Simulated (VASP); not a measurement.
# TiH: single point with r2SCAN

The system is TiH.

```
Ti H
1.0
     2.94749    0.00000    0.00000
     0.00000    2.94749    0.00000
     0.00000    0.00000    4.56814
Ti H
2 2
Direct
  0.50871 0.00648 0.50133
  0.99235 0.48620 0.00041
  0.01465 0.01551 0.24850
  0.00309 0.00586 0.74555
```

```yaml
Program: VASP 6.6.1
Task: single point
Functional: r2SCAN
Potentials_or_basis: VASP PAW PBE potentials, release 64 (Ti_sv, H)
Cutoff: 520 eV
k_mesh: 5 × 5 × 4
Occupations: fermi-dirac, width 0.1 eV
Spin: no spin polarisation
```

```yaml
Pressure: 0.4 GPa
Largest_force: 0.860 eV/Å
Band_gap_on_the_k_mesh: zero (bands 13 and 14 overlap by 0.69 eV)
```

Forces on the atoms (eV/Å):
```
Ti  -0.102 -0.087 -0.136
Ti   0.198  0.826 -0.133
H   -0.158 -0.483  0.129
H    0.063 -0.256  0.139
```

Stress tensor (GPa, compression positive):
```
 0.62 -0.11  0.87
-0.11  0.53 -0.83
 0.87 -0.83 -0.08
```

Levels at points of the mesh, in eV from the Fermi level:
```
           k point  band 11  band 12  band 13  band 14  band 15  band 16
(0.00, 0.00, 0.00)    -2.79    -2.55     0.08     0.71     0.73     1.76
(0.00, 0.00, 0.50)    -1.43    -1.40     0.08     0.12     1.56     1.59
```

It took 110 s on 1 thread of Intel(R) Xeon(R) Platinum 8124M CPU @ 3.00GHz (Skylake/Cascade Lake), on a shared host, peak memory 0.18 GiB.

Caveat: the k points lie up to 0.43 Å⁻¹ apart, too coarse for converged energies and pressures of a metal; the PAW data sets were made with another functional, which shifts forces and pressure a little.
